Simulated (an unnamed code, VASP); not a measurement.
# Al2Cu: VASP beside the unnamed code

```
Al Cu
1.0
     4.05110    0.00000    0.00000
     0.00000    4.05110    0.00000
     0.00000    0.00000    2.81193
Al Cu
2 1
Cartesian
  2.0256 0.0000 1.4060
  0.0000 2.0256 1.4060
  0.0000 0.0000 0.0000
```

Alike in both runs: functional LDA; k mesh 8 × 8 × 12; occupations gaussian, width 0.1 eV; no spin polarisation.

The unnamed code relaxed the structure, and its values are those at the end. VASP's run is a single point on that final structure, the one shown.

```csv
,VASP,unnamed code
version,VASP 6.6.1,unnamed code
potentials or method,"VASP PAW LDA potentials, release 64 (Al, Cu), cutoff 520 eV","scalar-relativistic, plane waves, PAW"
valence electrons in the cell,17,25
```

|  | VASP | unnamed code | unnamed code less VASP |
| --- | --- | --- | --- |
| gap on the k mesh at the Fermi level (eV) | none | none | - |
| pressure (GPa) | 0.3 | 0.0 | -0.27 |

LDA's correlation is that of Perdew and Zunger in VASP and of Perdew and Wang (1992) in the unnamed code. A gap of «none» marks a metal or a gap that the smearing closes. VASP's potentials hold 17 valence electrons a cell and the unnamed code's 25, so a difference there can come from the potentials and not from the codes.

Cost of the runs:

|  | VASP | unnamed code |
| --- | --- | --- |
| wall time | not given | 14 s |
| run on | 1 core | 4 threads |
| processor | AMD EPYC 7R13 (Zen 3) | Intel Xeon Platinum 8488C (Sapphire Rapids) |
| launch command | `mpirun -np 1 vasp_std > vasp.out` | `dft run input.yaml --threads 4 --pin off --max-ram 10240MiB --backend cpu --events-out ev --progress --plain --runs-dir out` |

Each run was timed once on a host shared with other jobs, which can slow it. The unnamed code's time covers its whole relaxation, of 8 steps. The unnamed code was a development build. These times show the scale of the cost.
